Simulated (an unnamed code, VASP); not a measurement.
**Two plane-wave programs on TiC3**

```
CELL_PARAMETERS angstrom
2.76757 0.00000 0.00000
-1.38379 2.39679 0.00000
0.00000 0.00000 5.77103
ATOMIC_POSITIONS crystal
Ti 0.66667 0.33333 0.19176
C 0.00000 0.00000 0.36229
C 0.33333 0.66667 0.80337
C 0.66667 0.33333 0.77870
```

Alike in both runs: functional PBE; k mesh 7 × 7 × 4; occupations gaussian, width 0.2 eV; no spin polarisation.

The unnamed code relaxed the structure, and its values are those at the end. VASP's run is a single point on that final structure, the one shown.

|  | VASP | unnamed code |
| --- | --- | --- |
| version | VASP 6.6.1 | unnamed code |
| potentials or method | VASP PAW PBE potentials, release 64 (Ti_sv, C) | scalar-relativistic, plane waves, PAW |
| plane-wave cutoff (eV) | 600 | 420 |
| valence electrons in the cell | 24 | 24 |

VASP gave:

| Quantity | Value |
| --- | --- |
| gap on the k mesh at the Fermi level (eV) | 0.20 |
| least direct gap on the mesh (eV) | 0.51 |
| pressure (GPa) | -0.1 |
| rms of the force components (eV/Å) | 0.027 |

Question: Estimate the unnamed code's values.

Answer: gap on the k mesh at the Fermi level (eV): 0.20; least direct gap on the mesh (eV): 0.51; pressure (GPa): 0.0; rms of the force components (eV/Å): 0.028.

How long it took:

- unnamed code: 10 s of wall time on 1 thread of an AMD EPYC 9R45 (Zen 5), started by `dft run input.yaml --threads 1 --pin off --max-ram 2560MiB --backend cpu --events-out ev --progress --plain --runs-dir out`.

Each run was timed once on a shared host, so it is rough. The unnamed code's time covers its whole relaxation, of 12 steps. The unnamed code was a development build.
